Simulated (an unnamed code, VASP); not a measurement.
# One calculation of LiNbO3, two programs

```
Li Nb O
1.0
     2.59484    1.61049    4.67218
    -2.59484    1.61049    4.67218
     0.00000   -3.22099    4.67218
Li Nb O
2 2 6
Direct
  0.28163 0.28163 0.28163
  0.78163 0.78163 0.78163
  0.00042 0.00042 0.00042
  0.50042 0.50042 0.50042
  0.11059 0.35797 0.72107
  0.72107 0.11059 0.35797
  0.35797 0.72107 0.11059
  0.22107 0.85797 0.61059
  0.85797 0.61059 0.22107
  0.61059 0.22107 0.85797
```

Change from the starting cell: strain +0.0750 x Voigt [0, 1, 0, 0, 0, 0], atoms carried along.

Alike in both runs: task single point; functional PBE; k mesh 6 × 6 × 6; occupations gaussian, width 0.05 eV; no spin polarisation.

```csv
,VASP,unnamed code
version,VASP 6.6.1,unnamed code
potentials or method,"VASP PAW PBE potentials, release 64 (Li_sv, Nb_sv, O), cutoff 520 eV","scalar-relativistic, plane waves, PAW"
valence electrons in the cell,68,68
```

|  | VASP | unnamed code | unnamed code less VASP |
| --- | --- | --- | --- |
| gap on the k mesh at the Fermi level (eV) | 3.09 | 3.10 | +0.011 |
| least direct gap on the mesh (eV) | 3.13 | 3.14 | +0.011 |
| rms of the force components (eV/Å) | 0.517 | 0.517 | +0.0002 |

Atom by atom the forces differ by 0.007 eV/Å (rms over components). The functional is the same, so the differences come from potentials, cutoffs and numerics.

Noted on VASP's run: the cutoff is under 1.25 times that of the potentials, so the pressure is a little rough.

Cost of the runs:

- unnamed code: 29 s of wall time on 2 threads of an Intel Xeon at 2.5 GHz (Skylake/Cascade Lake), started by `dft run input.yaml --threads 2 --pin off --max-ram 5120MiB --backend cpu --events-out ev --progress --plain --runs-dir out`.

Each time is that of a single run on a host shared with other jobs, which can slow it. A run may also have computed things that aren't shown. The unnamed code was a development build. These times show the scale of the cost.
